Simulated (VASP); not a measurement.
# WS2 (P6_3/mmc) in VASP: a series of runs

Runs on WS2. Level: LDA. Tasks: single point, relaxation of cell and atoms.

Everything below comes from runs of VASP 6.6.1. Logs are shortened: lines on timing, memory, paths and dates and some standing lists are left out, and cuts for length are marked.

## 1. The cell of the first run

Symmetry: P6_3/mmc, No. 194, hexagonal system. The conventional cell has a = 3.127 Å, b = 3.127 Å, c = 12.154 Å, α = 90.00°, β = 90.00°, γ = 120.00°. S (site symmetry 3m) has 3 W at 2.39 Å and 7 S at 3.12 to 3.13 Å within 3.2 Å. Within 3.2 Å of W (site symmetry -6m2) lie 6 S at 2.39 Å and 6 W at 3.13 Å.

## 2. Single point, LDA

Input file INCAR:

```
PREC = Accurate ; ENCUT = 520
EDIFF = 1E-6 ; ISMEAR = 0
SIGMA = 0.01 ; LREAL = False
LASPH = True ; NELM = 100
ALGO = Normal ; ISIF = 2
LWAVE = False ; LCHARG = False
NBANDS = 35
```

Input file KPOINTS:

```
Automatic mesh
0
Gamma
  6 6 2
```

Input file POSCAR:

```
WS2
1.0
    3.1267168619      0.0000000000      0.0000000000
   -1.5633584310      2.7078162329      0.0000000000
    0.0000000000      0.0000000000     12.1541551996
S W
4 2
Direct
    0.3333333333      0.6666666667      0.1214685650
    0.3333333333      0.6666666667      0.3785314350
    0.6666666667      0.3333333333      0.6214685650
    0.6666666667      0.3333333333      0.8785314350
    0.6666666667      0.3333333333      0.2500000000
    0.3333333333      0.6666666667      0.7500000000
```

Potentials or basis: VASP PAW LDA potentials, release 64 (S, W_sv).

Started as:

```
> cat potpaw_LDA.64/S/POTCAR potpaw_LDA.64/W_sv/POTCAR > POTCAR
> mpirun -np 1 vasp_std > vasp.out
```

OUTCAR:

```text
PREC = Accurate
   ENCUT = 520
   EDIFF = 1E-6
   ISMEAR = 0
   LREAL = False
   LASPH = True
   NELM = 100
   ISIF = 2

 ion  position               nearest neighbor table
   1  0.333  0.667  0.121-   5 2.39   5 2.39   5 2.39
   2  0.333  0.667  0.379-   5 2.39   5 2.39   5 2.39
   3  0.667  0.333  0.621-   6 2.39   6 2.39   6 2.39
   4  0.667  0.333  0.879-   6 2.39   6 2.39   6 2.39
   5  0.667  0.333  0.250-   1 2.39   2 2.39   1 2.39   2 2.39   1 2.39   2 2.39
   6  0.333  0.667  0.750-   3 2.39   4 2.39   3 2.39   4 2.39   3 2.39   4 2.39

  LATTYP: Found a hexagonal cell.
 ALAT       =     3.1267168619
 C/A-ratio  =     3.8871940558

  Lattice vectors:

 A1 = (   3.1267168619,   0.0000000000,   0.0000000000)
 A2 = (  -1.5633584310,   2.7078162329,   0.0000000000)
 A3 = (   0.0000000000,   0.0000000000,  12.1541551996)

Analysis of symmetry for initial positions (statically):
=====================================================================
 Subroutine PRICEL returns:
 Original cell was already a primitive cell.

 Routine SETGRP: Setting up the symmetry group for a
 hexagonal supercell.

 Subroutine GETGRP returns: Found 24 space group operations
 (whereof 12 operations were pure point group operations)
 out of a pool of 24 trial point group operations.

The static configuration has the point symmetry D_3d.
 The point group associated with its full space group is D_6h.

Analysis of symmetry for dynamics (positions and initial velocities):
=====================================================================
 Subroutine PRICEL returns:
 Original cell was already a primitive cell.

 Routine SETGRP: Setting up the symmetry group for a
 hexagonal supercell.

 Subroutine GETGRP returns: Found 24 space group operations
 (whereof 12 operations were pure point group operations)
 out of a pool of 24 trial point group operations.

The dynamic configuration has the point symmetry D_3d.
 The point group associated with its full space group is D_6h.

 Subroutine INISYM returns: Found 24 space group operations
 (whereof 12 operations are pure point group operations),
 and found     1 'primitive' translations

----------------------------------------------------------------------------------------

[... 88 lines left out ...]
   NELM   =    100;   NELMIN=  2; NELMDL= -5     # of ELM steps
   EDIFF  = 0.1E-05   stopping-criterion for ELM
   LREAL  =      F    real-space projection
   EDIFFG = 0.1E-04   stopping-criterion for IOM
   NSW    =      0    number of steps for IOM
   IBRION =     -1    ionic relax: 0-MD 1-quasi-New 2-CG
   NFREE  =      0    steps in history (QN), initial steepest desc. (CG)
   ISIF   =      2    stress and relaxation
   ISYM   =      2    0-nonsym 1-usesym 2-fastsym
   POTIM  = 0.5000    time-step for ionic-motion
   TEBEG  =    0.0;   TEEND  =   0.0 temperature during run
   PSTRESS=    0.0 pullay stress
   NELECT =      52.0000    total number of electrons
   NUPDOWN=      -1.0000    fix difference up-down
   EMIN   =  10.00;   EMAX   =-10.00  energy-range for DOS
   EFERMI =   0.00;   METHOD = LEGACY
   ISMEAR =     0;   SIGMA  =   0.01  broadening in eV -4-tet -1-fermi 0-gaus
   EFERMI_NEDOS =   21; number of points for ismear=-14 and -15
   IALGO  =     38    algorithm
   IMIX   =      4    mixing-type and parameters
     AMIX     =   0.40;   BMIX     =  1.00
     AMIX_MAG =   1.60;   BMIX_MAG =  1.00
  volume/ion in A,a.u.               =      17.15       115.74
  Fermi-wavevector in a.u.,A,eV,Ry     =   1.303963  2.464132 23.134234  1.700318
  Thomas-Fermi vector in A             =   2.434930
   LORBIT       =      0    0 simple, 1 ext, 2 COOP (PROOUT), +10 PAW based schemes
   GGA     = CA    functional components
   LHFCALC =     F    Hartree Fock is set to
   AEXX    =    0.0000 exact exchange contribution
   IVDW    =     0    specifies the selected vdW correction
   LEPSILON=     F    determine dielectric tensor
   LRPA    =     F    only Hartree local field effects (RPA)
 non-spin polarized calculation
 Gauss-broadening in eV      SIGMA  =   0.01
  energy-cutoff  :      520.00
  volume of cell :      102.90
 maximum number of plane-waves:      2788
 NGX is ok and might be reduce to    24
   NGX = 11   NGY = 11   NGZ = 45

 number of electron      51.9999994 magnetization

 Free energy of the ion-electron system (eV)
  ---------------------------------------------------
  ext. energy  EPLUGINS =         0.00000000
  ---------------------------------------------------
  free energy    TOTEN  =       -52.52248072 eV

  energy without entropy =      -52.52248072  energy(sigma->0) =      -52.52248072

 E-fermi :   7.9191     XC(G=0): -11.4230

 val. band max:        7.7828663776   @ k =   0.0000   0.0000   0.0000
 cond. band min:       8.6344005896   @ k =   0.1667   0.1667   0.0000
 fundamental gap:      0.8515342119
 Fermi energy:         7.9191078076

 k-point     1 :       0.0000    0.0000    0.0000
  band No.  band energies     occupation
      1     -66.3665      2.00000
      2     -66.3665      2.00000
      3     -30.9319      2.00000
      4     -30.9318      2.00000
      5     -30.7070      2.00000
      6     -30.7070      2.00000
[... 521 lines left out ...]
     34      12.6701      0.00000
     35      14.3463      0.00000

------------------------ aborting loop because EDIFF is reached ----------------------------------------

  FORCE on cell =-STRESS in cart. coord.  units (eV):
  Direction    XX          YY          ZZ          XY          YZ          ZX
  --------------------------------------------------------------------------------------
  -------------------------------------------------------------------------------------
  Total        0.2646877      0.2646877      0.2663417     -0.0000000      0.0000000      0.0000000
  in kB        4.1210880      4.1210880      4.1468395     -0.0000000      0.0000000      0.0000000
  external PRESSURE =       4.1296719 kB  Pullay stress =       0.0000000 kB

 VOLUME and BASIS-vectors are now :
 -----------------------------------------------------------------------------
  energy-cutoff  :      520.00
  volume of cell :      102.90
      direct lattice vectors                 reciprocal lattice vectors
     3.126716862  0.000000000  0.000000000     0.319824290  0.184650640  0.000000000
    -1.563358431  2.707816233  0.000000000     0.000000000  0.369301280  0.000000000
     0.000000000  0.000000000 12.154155200     0.000000000  0.000000000  0.082276389

 POSITION                                       TOTAL-FORCE (eV/Angst)
 -----------------------------------------------------------------------------------
     -0.00000      1.80521      1.47635         0.000000     -0.000000     -0.048108
     -0.00000      1.80521      4.60073         0.000000     -0.000000      0.048108
      1.56336      0.90261      7.55343        -0.000000      0.000000     -0.048108
      1.56336      0.90261     10.67781        -0.000000      0.000000      0.048108
      1.56336      0.90261      3.03854         0.000000      0.000000      0.000000
     -0.00000      1.80521      9.11562        -0.000000      0.000000      0.000000
 -----------------------------------------------------------------------------------
    total drift:                                0.000000     -0.000000      0.000000

  FREE ENERGIE OF THE ION-ELECTRON SYSTEM (eV)
  ---------------------------------------------------
  free  energy   TOTEN  =       -52.5224807207 eV

  energy  without entropy=      -52.5224807207  energy(sigma->0) =      -52.52248072
```

OSZICAR:

```text
N       E                     dE             d eps       ncg     rms          rms(c)
DAV:   1     0.515751901851E+03    0.51575E+03   -0.28243E+04  1068   0.149E+03
DAV:   2    -0.205197837680E+02   -0.53627E+03   -0.51637E+03  1128   0.417E+02
DAV:   3    -0.543279069948E+02   -0.33808E+02   -0.33251E+02  1199   0.982E+01
DAV:   4    -0.551245387848E+02   -0.79663E+00   -0.79325E+00  1205   0.155E+01
DAV:   5    -0.551391065100E+02   -0.14568E-01   -0.14563E-01  1182   0.227E+00    0.405E+01
DAV:   6    -0.529196938607E+02    0.22194E+01   -0.73322E+00  1131   0.181E+01    0.170E+01
DAV:   7    -0.526850482417E+02    0.23465E+00   -0.25084E+00  1058   0.825E+00    0.679E+00
DAV:   8    -0.525252183113E+02    0.15983E+00   -0.40954E-01  1120   0.438E+00    0.203E+00
DAV:   9    -0.525255466149E+02   -0.32830E-03   -0.51274E-02  1172   0.113E+00    0.107E+00
DAV:  10    -0.525228204972E+02    0.27261E-02   -0.21978E-02  1144   0.952E-01    0.357E-01
DAV:  11    -0.525225138463E+02    0.30665E-03   -0.31834E-03  1088   0.342E-01    0.180E-01
DAV:  12    -0.525224866439E+02    0.27202E-04   -0.11838E-04  1146   0.665E-02    0.824E-02
DAV:  13    -0.525224817906E+02    0.48532E-05   -0.27534E-05  1137   0.321E-02    0.426E-02
DAV:  14    -0.525224813890E+02    0.40159E-06   -0.11548E-05  1045   0.206E-02    0.256E-02
DAV:  15    -0.525224807207E+02    0.66840E-06   -0.13328E-06   592   0.835E-03
   1 F= -.52522481E+02 E0= -.52522481E+02  d E =-.191221E-84
```

Wall time 22 s (1 thread of Intel Xeon 6975P-C (Granite Rapids), shared host); peak memory 0.19 GiB.

Results:

| Property | Result |
| --- | --- |
| Free energy | -52.5225 eV |
| Pressure | 0.4 GPa |
| Largest force | 0.048 eV/Å |
| Band gap on the k mesh | 0.85 eV, indirect (least direct gap 1.89 eV) |

Forces in eV/Å, atoms in the order of the input:
```
S    0.000  0.000 -0.048
S    0.000  0.000  0.048
S    0.000  0.000 -0.048
S    0.000  0.000  0.048
W    0.000  0.000  0.000
W    0.000  0.000  0.000
```

Caveat: spin-orbit coupling is left out, which moves the levels of the heavy elements.

## 3. Relaxation of cell and atoms, LDA

This run uses another cell than the first one, of 18.12 Å³/atom, 1.056 times its volume.

Input file INCAR:

```
SYSTEM = WS2
  PREC = Accurate
  ENCUT = 600
  EDIFF = 1E-6
  ISMEAR = 0
  SIGMA = 0.01
  LREAL = .False.
  LASPH = .True.
  NELM = 100
  ALGO = Normal
  ISIF = 3
  LWAVE = .False.
  LCHARG = .False.
  IBRION = 2
  NSW = 80
  EDIFFG = -0.001
```

Input file KPOINTS:

```
Automatic mesh
0
Gamma
  6 6 2
  0 0 0
```

Input file POSCAR:

```
WS2
1.0
    3.1700000000      0.0000000000      0.0000000000
   -1.5850000000      2.7453005300      0.0000000000
    0.0000000000      0.0000000000     12.4920000000
S W
4 2
Direct
    0.3333333333      0.6666666667      0.1243195645
    0.3333333333      0.6666666667      0.3756804355
    0.6666666667      0.3333333333      0.6243195645
    0.6666666667      0.3333333333      0.8756804355
    0.6666666667      0.3333333333      0.2500000000
    0.3333333333      0.6666666667      0.7500000000
```

Potentials or basis: VASP PAW LDA potentials, release 64 (S, W_sv).

Started as:

```
> cat potpaw_LDA.64/S/POTCAR potpaw_LDA.64/W_sv/POTCAR > POTCAR
> mpirun -np 1 vasp_std > vasp.out
```

OUTCAR:

```text
SYSTEM = WS2
   PREC = Accurate
   ENCUT = 600
   EDIFF = 1E-6
   ISMEAR = 0
   LREAL = .False.
   LASPH = .True.
   NELM = 100
   ISIF = 3
   IBRION = 2
   NSW = 80
   EDIFFG = -0.001

 ion  position               nearest neighbor table
   1  0.333  0.667  0.124-   5 2.41   5 2.41   5 2.41
   2  0.333  0.667  0.376-   5 2.41   5 2.41   5 2.41
   3  0.667  0.333  0.624-   6 2.41   6 2.41   6 2.41
   4  0.667  0.333  0.876-   6 2.41   6 2.41   6 2.41
   5  0.667  0.333  0.250-   1 2.41   2 2.41   1 2.41   2 2.41   1 2.41   2 2.41
   6  0.333  0.667  0.750-   3 2.41   4 2.41   3 2.41   4 2.41   3 2.41   4 2.41

  LATTYP: Found a hexagonal cell.
 ALAT       =     3.1700000000
 C/A-ratio  =     3.9406940063

  Lattice vectors:

 A1 = (   3.1700000000,   0.0000000000,   0.0000000000)
 A2 = (  -1.5850000000,   2.7453005300,   0.0000000000)
 A3 = (   0.0000000000,   0.0000000000,  12.4920000000)

Analysis of symmetry for initial positions (statically):
=====================================================================
 Subroutine PRICEL returns:
 Original cell was already a primitive cell.

 Routine SETGRP: Setting up the symmetry group for a
[... 169 lines left out ...]
  energy without entropy =      -52.46325707  energy(sigma->0) =      -52.46325707

------------------------ aborting loop because EDIFF is reached ----------------------------------------

  FORCE on cell =-STRESS in cart. coord.  units (eV):
  Direction    XX          YY          ZZ          XY          YZ          ZX
  --------------------------------------------------------------------------------------
  -------------------------------------------------------------------------------------
  Total       -3.5718397     -3.5718397     -3.1666348      0.0000000      0.0000000      0.0000000
  in kB      -52.6406707    -52.6406707    -46.6688859      0.0000000      0.0000000      0.0000000
  external PRESSURE =     -50.6500758 kB  Pullay stress =       0.0000000 kB
[... 101 lines left out ...]
  FREE ENERGIE OF THE ION-ELECTRON SYSTEM (eV)
  ---------------------------------------------------
  free  energy   TOTEN  =       -52.5132988082 eV

  energy  without entropy=      -52.5132988082  energy(sigma->0) =      -52.51329881

[... ionic steps 4 to 18 ...]

--------------------------------------- Ionic step       19  -------------------------------------------

 number of electron      52.0000001 magnetization

------------------------ aborting loop because EDIFF is reached ----------------------------------------
[... 75 lines left out ...]
--------------------------------------- Ionic step       21  -------------------------------------------

 number of electron      52.0000001 magnetization

 Free energy of the ion-electron system (eV)
  ---------------------------------------------------
  ext. energy  EPLUGINS =         0.00000000
  ---------------------------------------------------
  free energy    TOTEN  =       -52.52541853 eV

  energy without entropy =      -52.52541853  energy(sigma->0) =      -52.52541853

 E-fermi :   7.8239     XC(G=0): -11.4138

 val. band max:        7.7546500254   @ k =   0.0000   0.0000   0.0000
 cond. band min:       8.6061696592   @ k =   0.1667   0.1667   0.0000
 fundamental gap:      0.8515196338
 Fermi energy:         7.8238653057

 k-point     1 :       0.0000    0.0000    0.0000
  band No.  band energies     occupation
      1     -66.3983      2.00000
      2     -66.3983      2.00000
      3     -30.9599      2.00000
      4     -30.9598      2.00000
      5     -30.7383      2.00000
      6     -30.7383      2.00000
[... 498 lines left out ...]
  FREE ENERGIE OF THE ION-ELECTRON SYSTEM (eV)
  ---------------------------------------------------
  free  energy   TOTEN  =       -52.5254185332 eV

  energy  without entropy=      -52.5254185332  energy(sigma->0) =      -52.52541853

 reached required accuracy - stopping structural energy minimisation
```

It took 7 min on 1 thread of Intel Xeon 6975P-C (Granite Rapids), shared host; peak memory 0.26 GiB.

Results:

| Quantity | Value |
| --- | --- |
| Free energy | -52.5254 eV |
| Relaxed volume | 17.19 Å³/atom |
| Relaxed cell | a = 3.129 Å, b = 3.129 Å, c = 12.159 Å, α = 90.00°, β = 90.00°, γ = 120.00° |
| Space group after relaxing (to 0.05 Å) | P6_3/mmc (No. 194) |
| Energy gained by relaxing | 10.4 meV/atom |
| Ionic steps | 21 |
| Pressure after relaxing | 0.0 GPa |
| Band gap on the k mesh | 0.85 eV, indirect (least direct gap 1.88 eV) |

Step by step:
```
step  energy change (eV)  largest force (eV/Å)  pressure (GPa)  volume (Å³)
   1              0.0000                0.3874           -5.07       108.71
   2              0.2172                1.6401           12.95        99.95
   3             -0.0500                0.1666           -0.34       105.96
   4             -0.0501                0.1801           -0.21       105.90
   5             -0.0551                0.0469           -0.08       105.31
   6             -0.0551                0.0494           -0.06       105.32
   7             -0.0561                0.0417           -0.11       105.16
   8             -0.0587                0.0186           -0.22       104.70
   9             -0.0616                0.0270           -0.39       103.76
  10             -0.0616                0.0737            0.50       103.13
  11             -0.0620                0.0230            0.05       103.45
  12             -0.0620                0.0209            0.06       103.36
  13             -0.0621                0.0141            0.15       103.09
  14             -0.0621                0.0145           -0.06       103.13
  15             -0.0622                0.0056            0.01       103.12
  16             -0.0622                0.0044            0.00       103.11
  17             -0.0622                0.0017            0.00       103.12
  18             -0.0622                0.0060            0.01       103.13
  19             -0.0622                0.0020           -0.01       103.13
  20             -0.0622                0.0004            0.00       103.12
  21             -0.0622                0.0007            0.00       103.12
```

Final structure:
```cif
data_structure
_symmetry_space_group_name_H-M 'P 1'
_symmetry_Int_Tables_number 1
_cell_length_a 3.1295
_cell_length_b 3.1295
_cell_length_c 12.1585
_cell_angle_alpha 90.000
_cell_angle_beta 90.000
_cell_angle_gamma 120.000
_cell_volume 103.12
loop_
_atom_site_label
_atom_site_type_symbol
_atom_site_fract_x
_atom_site_fract_y
_atom_site_fract_z
_atom_site_occupancy
S1 S 0.33333 0.66667 0.12141 1
S2 S 0.33333 0.66667 0.37859 1
S3 S 0.66667 0.33333 0.62141 1
S4 S 0.66667 0.33333 0.87859 1
W1 W 0.66667 0.33333 0.25000 1
W2 W 0.33333 0.66667 0.75000 1
```

Levels at points of the mesh, in eV from the valence-band top:
| k point | band 24 | band 25 | band 26 | band 27 | band 28 | band 29 |
| --- | --- | --- | --- | --- | --- | --- |
| (0.00, 0.00, 0.00) | -1.44 | -1.40 | 0.00 | 2.31 | 2.31 | 2.32 |
| (0.50, 0.00, 0.00) | -1.78 | -1.73 | -1.58 | 2.32 | 2.38 | 2.55 |
| (0.00, 0.00, 0.50) | -2.27 | -0.33 | -0.33 | 2.30 | 2.30 | 2.30 |
| (0.50, 0.00, 0.50) | -1.85 | -1.66 | -1.66 | 2.35 | 2.35 | 2.77 |

Caveat: spin-orbit coupling is left out, which moves the levels of the heavy elements. Expect the measured gap to be larger: semilocal functionals such as LDA lack the derivative discontinuity.
